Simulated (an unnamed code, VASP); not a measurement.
# TiO2: VASP beside the unnamed code

```
Ti O
1.0
    -1.88494    1.88494    4.77629
     1.88494   -1.88494    4.77629
     1.88494    1.88494   -4.77629
Ti O
2 4
Direct
  0.00000 0.00000 0.00000
  0.75000 0.25000 0.50000
  0.20751 0.20751 0.00000
  0.95751 0.45751 0.50000
  0.54249 0.04249 0.50000
  0.79249 0.79249 0.00000
```

Alike in both runs: functional PBEsol; k mesh 6 × 6 × 6; no spin polarisation.

The unnamed code relaxed the structure, and its values are those at the end. VASP's run is a single point on that final structure, the one shown.

|  | VASP | unnamed code |
| --- | --- | --- |
| version | VASP 6.6.1 | unnamed code |
| potentials or method | VASP PAW PBE potentials, release 64 (Ti_sv, O), cutoff 520 eV | plane waves, PAW |
| occupations | gaussian, width 0.01 eV | fixed |
| valence electrons in the cell | 48 | 48 |

|  | VASP | unnamed code | unnamed code less VASP |
| --- | --- | --- | --- |
| pressure (GPa) | 0.7 | 0.0 | -0.70 |
| rms of the force components (eV/Å) | 0.009 | 0.001 | -0.0086 |

VASP's potentials were made for PBE, not for PBEsol.
